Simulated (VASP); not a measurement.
## BaTiO3: single point with r2SCAN+U

The system is BaTiO3.

```
Ba Ti O
1.0
     3.95519    0.00000    0.00000
     0.00000    2.81405    2.84801
     0.00000   -2.81405    2.84801
Ba Ti O
1 1 3
Direct
  0.00000 0.00441 0.00441
  0.50000 0.51358 0.51358
  0.00000 0.49471 0.49471
  0.50000 0.49543 0.98809
  0.50000 0.98809 0.49543
```

This cell differs from its parent crystal: strain -0.0100 x Voigt [1, 1, 0, 0, 0, 0].

- Program: VASP 6.6.1
- Task: single point
- Functional: r2SCAN
- Potentials or basis: VASP PAW PBE potentials, release 64 (Ba_sv, Ti_sv, O)
- Cutoff: 520 eV
- k mesh: 6 × 6 × 6
- Occupations: gaussian, width 0.05 eV
- Spin: no spin polarisation
- Hubbard terms: Ti d U = 4.0 eV
- Dipole correction: no
- Further INCAR settings: ALGO = Normal; EDIFF = 1e-06; NBANDS = 28

```json
{
  "Pressure": "7.9 GPa",
  "Largest force": "0.633 eV/Å",
  "Band gap on the k mesh": "2.87 eV (least direct gap 3.14 eV)"
}
```

Forces in eV/Å, atoms in the order of the input:
```
Ba   0.000  0.000 -0.029
Ti   0.000  0.000 -0.633
O    0.000  0.000 -0.023
O    0.000 -0.356  0.343
O    0.000  0.356  0.343
```

Stress tensor (GPa, compression positive):
```
8.54 0.00 0.00
0.00 9.06 0.00
0.00 0.00 6.05
```

Levels at points of the mesh, in eV from the valence-band top:
```tsv
k point	band 16	band 17	band 18	band 19	band 20	band 21	band 22	band 23	band 24	band 25
(0.00, 0.00, 0.00)	-1.24	-1.16	-0.36	-0.31	-0.28	2.87	2.97	2.98	4.54	4.55
(0.50, 0.00, 0.00)	-2.09	-1.72	-1.69	-1.04	-0.91	3.15	4.52	4.56	4.60	6.45
(0.00, 0.50, 0.00)	-1.98	-1.77	-1.69	-0.90	-0.84	3.09	4.52	4.52	4.54	6.50
(0.50, 0.50, 0.00)	-2.68	-1.92	-0.91	-0.90	-0.09	4.55	4.61	5.01	5.25	8.31
(0.00, 0.50, 0.50)	-2.63	-1.89	-0.97	-0.91	-0.18	4.53	4.56	4.95	5.42	8.20
(0.50, 0.50, 0.50)	-2.33	-2.29	-0.09	-0.01	0.00	5.19	5.23	5.26	7.22	7.39
```

Eigenvalues of the final occupation matrices:
```tsv
site	spin	trace	eigenvalues
site 2 d	1	0.78	0.10 0.10 0.10 0.24 0.24
site 2 d	2	0.78	0.10 0.10 0.10 0.24 0.24
```

It took 2.5 min on 1 thread of Intel(R) Xeon(R) 6975P-C (Granite Rapids) (shared host), peak memory 0.23 GiB.

Caveat: the cell differs from its parent crystal (strain -0.0100 x Voigt [1, 1, 0, 0, 0, 0]); the cell stands under pressure; the PAW data sets were made with another functional, which shifts forces and pressure a little; spin-orbit coupling is left out, which moves the levels of the heavy elements. A k mesh can miss the band edges.
